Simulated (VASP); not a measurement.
A run of VASP 6.6.1 is set up as follows.

The input INCAR:

```
SYSTEM = GaN
PREC = Accurate
ENCUT = 520
EDIFF = 1E-6
ISMEAR = 0
SIGMA = 0.03
LREAL = .False.
LASPH = .True.
NELM = 120
ALGO = Normal
ISIF = 2
LWAVE = .False.
LCHARG = .True.
GGA = PE
LELF = .True.
LVHAR = .True.
NBANDS = 86
GGA_COMPAT = .False.
```

The input KPOINTS:

```
Automatic mesh
0
Gamma
  8 8 2
  0 0 0
```

The input POSCAR:

```
GaN
1.0
    3.2165054648      0.0000000292      0.0000000000
   -1.6082527577      2.7855754294      0.0000000000
    0.0000000000      0.0000000000     21.0101269404
Ga N
8 8
Direct
    0.0000000000      0.0000000000     -0.0000000120
    0.3333333333      0.6666666667      0.1249999700
    0.6666666667      0.3333333333      0.2499999519
    0.0000000000      0.0000000000      0.3749999579
    0.3333333333      0.6666666667      0.4999999880
    0.0000000000      0.0000000000      0.6249999700
    0.6666666667      0.3333333333      0.7499999519
    0.3333333333      0.6666666667      0.8749999579
    0.0000000000      0.0000000000      0.0937499744
    0.3333333333      0.6666666667      0.2187499564
    0.6666666667      0.3333333333      0.3437499624
    0.0000000000      0.0000000000      0.4687499685
    0.3333333333      0.6666666667      0.5937499744
    0.0000000000      0.0000000000      0.7187499564
    0.6666666667      0.3333333333      0.8437499624
    0.3333333333      0.6666666667      0.9687499684
```

Potentials or basis: VASP PAW PBE potentials, release 64 (Ga_d, N).

The run is started by

```console
$ cat potpaw_PBE.64/Ga_d/POTCAR potpaw_PBE.64/N/POTCAR > POTCAR
$ mpirun -np 1 vasp_std > vasp.out
```

(1) Estimate the band gap on the k mesh.

(2) Estimate the largest force.

(3) Estimate the pressure.

Results:

(1) 1.58 eV.

(2) 0.054 eV/Å.

(3) 0.0 GPa.

Time and hardware: the PBE single point behind this (16 atoms in its input) took 6.2 min on one MPI rank of virtual AMD Turin. The host was shared with other jobs, which can slow a run.
